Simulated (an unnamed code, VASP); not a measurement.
## Na3AlO3: VASP beside the unnamed code

```
CELL_PARAMETERS angstrom
5.58965 0.00175 -0.00099
2.17939 5.41637 0.00092
0.31348 1.27145 6.48112
ATOMIC_POSITIONS crystal
Na 0.50961 0.23625 0.55352
Na 0.49039 0.76374 0.44648
Na 0.52848 0.75764 0.90970
Na 0.47152 0.24237 0.09030
Na 0.00554 0.29146 0.35627
Na 0.99445 0.70853 0.64372
Al 0.01054 0.85750 0.17844
Al 0.98946 0.14250 0.82155
O 0.76902 0.97284 0.35234
O 0.25799 0.56889 0.28212
O 0.14612 0.09764 0.07082
O 0.74200 0.43111 0.71789
O 0.23098 0.02717 0.64765
O 0.85389 0.90235 0.92918
```

Change from the starting cell: cell x1, atoms moved at random (sigma 0.05 Å) and cell strained at random (1.5 %), then relaxed without symmetry.

Alike in both runs: functional PBE; k mesh 4 × 4 × 2; occupations gaussian, width 0.1 eV; no spin polarisation.

The unnamed code relaxed the structure, and its values are those at the end. VASP's run is a single point on that final structure, the one shown.

|  | VASP | unnamed code |
| --- | --- | --- |
| version | VASP 6.6.1 | unnamed code |
| potentials or method | VASP PAW PBE potentials, release 64 (Na_pv, Al, O) | scalar-relativistic, plane waves, PAW |
| plane-wave cutoff (eV) | 520 | 420 |
| valence electrons in the cell | 84 | 96 |

|  | VASP | unnamed code | unnamed code less VASP |
| --- | --- | --- | --- |
| gap on the k mesh at the Fermi level (eV) | 2.36 | 2.37 | +0.010 |
| least direct gap on the mesh (eV) | 2.51 | 2.52 | +0.011 |
| pressure (GPa) | 0.1 | 0.0 | -0.07 |
| rms of the force components (eV/Å) | 0.004 | 0.003 | -0.0017 |

VASP's potentials hold 84 valence electrons a cell and the unnamed code's 96, so a difference there can come from the potentials and not from the codes.

The k mesh is coarse, so the values compare programs but aren't converged.

Run times:

|  | VASP | unnamed code |
| --- | --- | --- |
| wall time | not given | 82 s |
| run on | 1 core | 1 thread |
| processor | Intel Xeon Platinum 8488C (Sapphire Rapids) | Intel Xeon 6975P-C (Granite Rapids) |
| launch command | `mpirun -np 1 vasp_std > vasp.out` | `dft run input.yaml --threads 1 --pin off --max-ram 2560MiB --backend cpu --events-out ev --progress --plain --runs-dir out` |

Each run was timed once on a shared host, so it is rough. The unnamed code's time covers its whole relaxation, of 8 steps. The unnamed code was a development build.
